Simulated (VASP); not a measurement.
A run of VASP 6.6.1:

Contents of INCAR:

```
ALGO = Normal ; DIPOL = 0.5 0.5 0.330
EDIFF = 1E-6 ; ENCUT = 520
GGA = PE ; GGA_COMPAT = False
IDIPOL = 3 ; ISIF = 2
ISMEAR = 0 ; ISPIN = 2
KPAR = 4 ; LASPH = True
LCHARG = True ; LDIPOL = True
LORBIT = 11 ; LREAL = False
LVACPOTAV = True ; LVHAR = True
LWAVE = False ; MAGMOM = 0 0 0 0 0 0 2
NBANDS = 43 ; NELM = 200
NELMDL = -8 ; PREC = Accurate
SIGMA = 0.05
```

KPOINTS

```
k-points
0
Gamma
  7 5 1
```

File POSCAR:

```
Ga3As3O
1.0
    4.0629609251      0.0000000000      0.0000000000
    0.0000000000      5.7458944437      0.0000000000
    0.0000000000      0.0000000000     19.8924416078
Ga As O
3 3 1
Direct
    0.5000000000      0.5000000000      0.2010813996
    0.0000000000      0.0635976529      0.3146195102
    0.5000000000      0.4877931194      0.3796180525
    0.0000000000      0.2500000000      0.2010813996
    0.5000000000      0.8095618192      0.2945553866
    0.0000000000      0.2894088168      0.4218909761
    0.1666666667      0.2894088168      0.4989892204
```

Potentials or basis: VASP PAW PBE potentials, release 64 (Ga_d, As, O).

Command:

```bash
$ cat potpaw_PBE.64/Ga_d/POTCAR potpaw_PBE.64/As/POTCAR potpaw_PBE.64/O/POTCAR > POTCAR
$ mpirun -np 4 vasp_std > vasp.out
```

Hardware: 4 MPI ranks on Oxide Virtual Turin-like Processor (shared host).

**Question.** Estimate the wall time of this run.

**Answer.** It took 12 min on 4 MPI ranks on Oxide Virtual Turin-like Processor, on a shared host, peak memory 1 GiB a rank. Counts: scf iterations 33, k points 18.
